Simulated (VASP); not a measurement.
# BAs (r_r2.a) in VASP: single point with r2SCAN+rVV10

Aim: the single point of BAs (r_r2.a) with r2SCAN+rVV10.

All numbers are computed with VASP 6.6.1; they aren't measurements. Logs are shortened: lines on timing, memory, paths and dates and some standing lists are left out, and cuts for length are marked.

## 1. The cell of the first run

The cell holds a slab with vacuum, 2 atoms: a = 3.307 Å, b = 3.307 Å, c = 22.780 Å, α = 90.00°, β = 90.00°, γ = 120.00°.

## 2. Single point, r2SCAN+rVV10

The input, POSCAR:

```
BAs
1.0
    3.3073097262      0.0000000000      0.0000000000
   -1.6536548631      2.8642142411      0.0000000000
    0.0000000000      0.0000000000     22.7800000000
B As
1 1
Direct
    0.3333333333      0.6666666667      0.3212957844
    0.6666666667      0.3333333333      0.3207013632
```

The input, INCAR.step1:

```
SYSTEM = BAs
PREC = Accurate
ENCUT = 460
ISMEAR = 0
SIGMA = 0.04
LREAL = .False.
LASPH = .True.
NELM = 120
LDIPOL = .True.
IDIPOL = 3
DIPOL = 0.5 0.5 0.321
NBANDS = 11
GGA = PE
ALGO = Normal
EDIFF = 1E-5
LWAVE = .True.
LCHARG = .False.
GGA_COMPAT = .False.
NELMDL = -8
```

The input, INCAR.step2:

```
SYSTEM = BAs
PREC = Accurate
ENCUT = 460
EDIFF = 1E-6
ISMEAR = 0
SIGMA = 0.04
LREAL = .False.
LASPH = .True.
NELM = 120
ALGO = Normal
ISIF = 2
LWAVE = .False.
LCHARG = .False.
LDIPOL = .True.
IDIPOL = 3
DIPOL = 0.5 0.5 0.321
METAGGA = R2SCAN
LMIXTAU = .True.
LUSE_VDW = .True.
IVDW_NL = 2
BPARAM = 11.95
CPARAM = 0.0093
NBANDS = 11
ISTART = 1
GGA_COMPAT = .False.
```

The input, KPOINTS:

```
regular mesh
0
Gamma
  12 12 1
  0 0 0
```

Potentials or basis: VASP PAW PBE potentials, release 64 (B, As).

Run with:

```sh
> cat potpaw_PBE.64/B/POTCAR potpaw_PBE.64/As/POTCAR > POTCAR
> cp INCAR.step1 INCAR
> mpirun -np 1 vasp_std > vasp.out
> cp INCAR.step2 INCAR
> mpirun -np 1 vasp_std > vasp.out
```

OUTCAR:

```text
SYSTEM = BAs
   PREC = Accurate
   ENCUT = 460
   EDIFF = 1E-6
   ISMEAR = 0
   LREAL = .False.
   LASPH = .True.
   NELM = 120
   ISIF = 2
   METAGGA = R2SCAN
   IVDW_NL = 2
   BPARAM = 11.95
   ISTART = 1

 ion  position               nearest neighbor table
   1  0.333  0.667  0.321-   2 1.91   2 1.91   2 1.91
   2  0.667  0.333  0.321-   1 1.91   1 1.91   1 1.91

  LATTYP: Found a hexagonal cell.
 ALAT       =     3.3073097262
 C/A-ratio  =     6.8877734128

  Lattice vectors:

 A1 = (   3.3073097262,   0.0000000000,   0.0000000000)
 A2 = (  -1.6536548631,   2.8642142411,   0.0000000000)
 A3 = (   0.0000000000,   0.0000000000,  22.7800000000)

Analysis of symmetry for initial positions (statically):
=====================================================================
 Subroutine PRICEL returns:
 Original cell was already a primitive cell.

 Routine SETGRP: Setting up the symmetry group for a
 hexagonal supercell.

 Subroutine GETGRP returns: Found  6 space group operations
 (whereof  6 operations were pure point group operations)
 out of a pool of 24 trial point group operations.

The static configuration has the point symmetry C_3v.

Analysis of symmetry for dynamics (positions and initial velocities):
=====================================================================
 Subroutine PRICEL returns:
 Original cell was already a primitive cell.

 Routine SETGRP: Setting up the symmetry group for a
 hexagonal supercell.

 Subroutine GETGRP returns: Found  6 space group operations
 (whereof  6 operations were pure point group operations)
 out of a pool of 24 trial point group operations.

The dynamic configuration has the point symmetry C_3v.

 Subroutine INISYM returns: Found  6 space group operations
 (whereof  6 operations are pure point group operations),
 and found     1 'primitive' translations

----------------------------------------------------------------------------------------

                                     Primitive cell

  volume of cell :     215.7914

  direct lattice vectors                    reciprocal lattice vectors
     3.307309726  0.000000000  0.000000000     0.302360554  0.174567947  0.000000000
    -1.653654863  2.864214241  0.000000000     0.000000000  0.349135894  0.000000000
     0.000000000  0.000000000 22.780000000     0.000000000  0.000000000  0.043898156

  length of vectors
     3.307309726  3.307309726 22.780000000     0.349135894  0.349135894  0.043898156

  position of ions in fractional coordinates (direct lattice)
     0.333333333  0.666666667  0.321295784
     0.666666667  0.333333333  0.320701363

  ion indices of the primitive-cell ions
   primitive index   ion index
                 1           1
                 2           2

----------------------------------------------------------------------------------------

 KPOINTS: regular mesh

Automatic generation of k-mesh.
 Grid dimensions read from file:
 generate k-points for:   12   12    1

 Generating k-lattice:

  Cartesian coordinates                     Fractional coordinates (reciprocal lattice)
     0.025196713  0.014547329  0.000000000     0.083333333 -0.000000000  0.000000000
     0.000000000  0.029094658  0.000000000     0.000000000  0.083333333  0.000000000
     0.000000000  0.000000000  0.043898156     0.000000000  0.000000000  1.000000000

  Length of vectors
     0.029094658  0.029094658  0.043898156

  Shift w.r.t. Gamma in fractional coordinates (k-lattice)
     0.000000000  0.000000000  0.000000000

 Subroutine IBZKPT returns following result:
 ===========================================

 Found     19 irreducible k-points:

 Following reciprocal coordinates:
            Coordinates               Weight
  0.000000  0.000000  0.000000      1.000000
  0.083333  0.000000  0.000000      6.000000
  0.166667  0.000000  0.000000      6.000000
  0.250000  0.000000  0.000000      6.000000
  0.333333  0.000000  0.000000      6.000000
  0.416667 -0.000000  0.000000      6.000000
[... 11 lines left out ...]
  0.333333  0.250000  0.000000     12.000000
  0.333333  0.333333  0.000000      2.000000
   k-points           NKPTS =     19   k-points in BZ     NKDIM =     19   number of bands    NBANDS=     11
   number of dos      NEDOS =    301   number of ions     NIONS =      2
   total plane-waves  NPLWV =  92160
   dimension x,y,z NGX =    24 NGY =   24 NGZ =  160
   dimension x,y,z NGXF=    48 NGYF=   48 NGZF=  320
   ions per type =               1   1
   NGX,Y,Z   is equivalent  to a cutoff of  12.06, 12.06, 11.68 a.u.
   NGXF,Y,Z  is equivalent  to a cutoff of  24.13, 24.13, 23.35 a.u.
 SYSTEM =  BAs
   PREC   = accura    normal or accurate (medium, high low for compatibility)
   ISTART =      1    job   : 0-new  1-cont  2-samecut
   ICHARG =      0    charge: 1-file 2-atom 10-const
   ISPIN  =      1    spin polarized calculation?
   LNONCOLLINEAR =      F non collinear calculations
   LSORBIT =      F    spin-orbit coupling
   LASPH  =      T    aspherical Exc in radial PAW
   ENCUT  =  460.0 eV  33.81 Ry    5.81 a.u.   5.78  5.78 39.84*2*pi/ulx,y,z
   NELM   =    120;   NELMIN=  2; NELMDL=  0     # of ELM steps
   EDIFF  = 0.1E-05   stopping-criterion for ELM
   LREAL  =      F    real-space projection
   EDIFFG = 0.1E-04   stopping-criterion for IOM
   NSW    =      0    number of steps for IOM
   IBRION =     -1    ionic relax: 0-MD 1-quasi-New 2-CG
   NFREE  =      0    steps in history (QN), initial steepest desc. (CG)
   ISIF   =      2    stress and relaxation
   ISYM   =      2    0-nonsym 1-usesym 2-fastsym
   POTIM  = 0.5000    time-step for ionic-motion
   TEBEG  =    0.0;   TEEND  =   0.0 temperature during run
   PSTRESS=    0.0 pullay stress
   NELECT =       8.0000    total number of electrons
   NUPDOWN=      -1.0000    fix difference up-down
   EMIN   =  10.00;   EMAX   =-10.00  energy-range for DOS
   EFERMI =   0.00;   METHOD = LEGACY
   ISMEAR =     0;   SIGMA  =   0.04  broadening in eV -4-tet -1-fermi 0-gaus
   EFERMI_NEDOS =   21; number of points for ismear=-14 and -15
   IALGO  =     38    algorithm
   IMIX   =      4    mixing-type and parameters
     AMIX     =   0.40;   BMIX     =  1.00
     AMIX_MAG =   1.60;   BMIX_MAG =  1.00
  volume/ion in A,a.u.               =     107.90       728.12
  Fermi-wavevector in a.u.,A,eV,Ry     =   0.545875  1.031555  4.054262  0.297980
  Thomas-Fermi vector in A             =   1.575435
   LORBIT       =      0    0 simple, 1 ext, 2 COOP (PROOUT), +10 PAW based schemes
   METAGGA = R2SCAN    functional components
   LHFCALC =     F    Hartree Fock is set to
   AEXX    =    0.0000 exact exchange contribution
   IVDW_NL    =     2    kernel type
   BPARAM     =11.9500
   IVDW    =     0    specifies the selected vdW correction
   LEPSILON=     F    determine dielectric tensor
   LRPA    =     F    only Hartree local field effects (RPA)
 non-spin polarized calculation
 Gauss-broadening in eV      SIGMA  =   0.04
  energy-cutoff  :      460.00
  volume of cell :      215.79
 maximum number of plane-waves:      4872
 NGX is ok and might be reduce to    24
   NGX = 11   NGY = 11   NGZ = 79

 number of electron       8.0000001 magnetization

 dipolmoment           0.000000      0.000000      0.000421 electrons x Angstroem

 Free energy of the ion-electron system (eV)
  ---------------------------------------------------
  ext. energy  EPLUGINS =         0.00000000
  ---------------------------------------------------
  free energy    TOTEN  =       -21.08010406 eV

  energy without entropy =      -21.08010406  energy(sigma->0) =      -21.08010406

 E-fermi :  -3.4550     XC(G=0):  -1.8939

 val. band max:       -3.6600127085   @ k =   0.3333   0.3333   0.0000
 cond. band min:      -2.7288570618   @ k =   0.3333   0.3333   0.0000
 fundamental gap:      0.9311556467
 Fermi energy:        -3.4550079346

 k-point     1 :       0.0000    0.0000    0.0000
  band No.  band energies     occupation
      1     -18.5113      2.00000
      2      -8.0676      2.00000
      3      -5.1671      2.00000
      4      -5.1671      2.00000
      5       0.2871      0.00000
      6       1.3686      0.00000
      7       1.4037      0.00000
      8       1.5087      0.00000
      9       1.7064      0.00000
     10       1.7064      0.00000
     11       2.2499      0.00000

 k-point     2 :       0.0833    0.0000    0.0000
  band No.  band energies     occupation
      1     -18.4032      2.00000
      2      -7.9453      2.00000
      3      -5.8319      2.00000
      4      -5.4089      2.00000
      5       0.4120      0.00000
      6       1.2416      0.00000
      7       1.4937      0.00000
      8       1.5545      0.00000
      9       2.1823      0.00000
     10       2.3531      0.00000
     11       2.3746      0.00000

 k-point     3 :       0.1667    0.0000    0.0000
  band No.  band energies     occupation
      1     -18.0818      2.00000
      2      -7.5820      2.00000
      3      -7.3185      2.00000
      4      -5.9657      2.00000
      5       0.6645      0.00000
      6       0.8811      0.00000
      7       1.8647      0.00000
      8       1.9346      0.00000
      9       2.7321      0.00000
     10       2.9972      0.00000
     11       3.4195      0.00000
[... 197 lines left out ...]
 k-point    18 :       0.3333    0.2500    0.0000
  band No.  band energies     occupation
      1     -15.3484      2.00000
      2     -12.1292      2.00000
      3      -9.7826      2.00000
      4      -4.1950      2.00000
      5      -2.2229      0.00000
      6       3.1669      0.00000
      7       3.4877      0.00000
      8       4.7846      0.00000
      9       5.7681      0.00000
     10       6.1439      0.00000
     11       6.1806      0.00000

 k-point    19 :       0.3333    0.3333    0.0000
  band No.  band energies     occupation
      1     -15.1190      2.00000
      2     -12.2038      2.00000
      3     -10.2068      2.00000
      4      -3.6600      2.00000
      5      -2.7289      0.00000
      6       3.1475      0.00000
      7       3.8593      0.00000
      8       5.5770      0.00000
      9       6.3534      0.00000
     10       6.8551      0.00000
     11       7.3976      0.00000

------------------------ aborting loop because EDIFF is reached ----------------------------------------

 vacuum level on the upper side and lower side of the slab       (xc-potential included)        -0.177        -0.121

  FORCE on cell =-STRESS in cart. coord.  units (eV):
  Direction    XX          YY          ZZ          XY          YZ          ZX
  --------------------------------------------------------------------------------------
  -------------------------------------------------------------------------------------
  Total        2.0029348      2.0029348     -0.0184827      0.0000000      0.0000000      0.0000000
  in kB       14.8711075     14.8711075     -0.1372279      0.0000000      0.0000000      0.0000000
  external PRESSURE =       9.8683290 kB  Pullay stress =       0.0000000 kB

 VOLUME and BASIS-vectors are now :
 -----------------------------------------------------------------------------
  energy-cutoff  :      460.00
  volume of cell :      215.79
      direct lattice vectors                 reciprocal lattice vectors
     3.307309726  0.000000000  0.000000000     0.302360554  0.174567947  0.000000000
    -1.653654863  2.864214241  0.000000000     0.000000000  0.349135894  0.000000000
     0.000000000  0.000000000 22.780000000     0.000000000  0.000000000  0.043898156

 POSITION                                       TOTAL-FORCE (eV/Angst)
 -----------------------------------------------------------------------------------
     -0.00000      1.90948      7.31912        -0.000000      0.000000     -0.014008
      1.65365      0.95474      7.30558         0.000000     -0.000000      0.014008
 -----------------------------------------------------------------------------------
    total drift:                                0.000001     -0.000001     -0.000111

  FREE ENERGIE OF THE ION-ELECTRON SYSTEM (eV)
  ---------------------------------------------------
  free  energy   TOTEN  =       -21.0801040604 eV

  energy  without entropy=      -21.0801040604  energy(sigma->0) =      -21.08010406

 vacuum level on the upper side and lower side of the slab         1.218         1.208
```

Run time: 3.2 min. Hardware: 1 thread of Intel Xeon Platinum 8488C (Sapphire Rapids), shared host; peak memory 0.64 GiB.

What came out:

```
Free energy            : -21.0801 eV
Largest force          : 0.014 eV/Å
Band gap on the k mesh : 0.93 eV, direct
```

Forces on the atoms (eV/Å):
```
B    0.000  0.000 -0.014
As   0.000  0.000  0.014
```

Levels at points of the mesh, in eV from the valence-band top:
```tsv
k point	band 1	band 2	band 3	band 4	band 5	band 6	band 7	band 8	band 9
(0.00, 0.00, 0.00)	-14.85	-4.41	-1.51	-1.51	3.95	5.03	5.06	5.17	5.37
(0.50, 0.00, 0.00)	-12.06	-8.92	-3.85	-1.15	1.64	3.10	8.11	8.70	9.24
```

Caveat: the PAW data sets were made with another functional, which shifts forces and pressure a little.
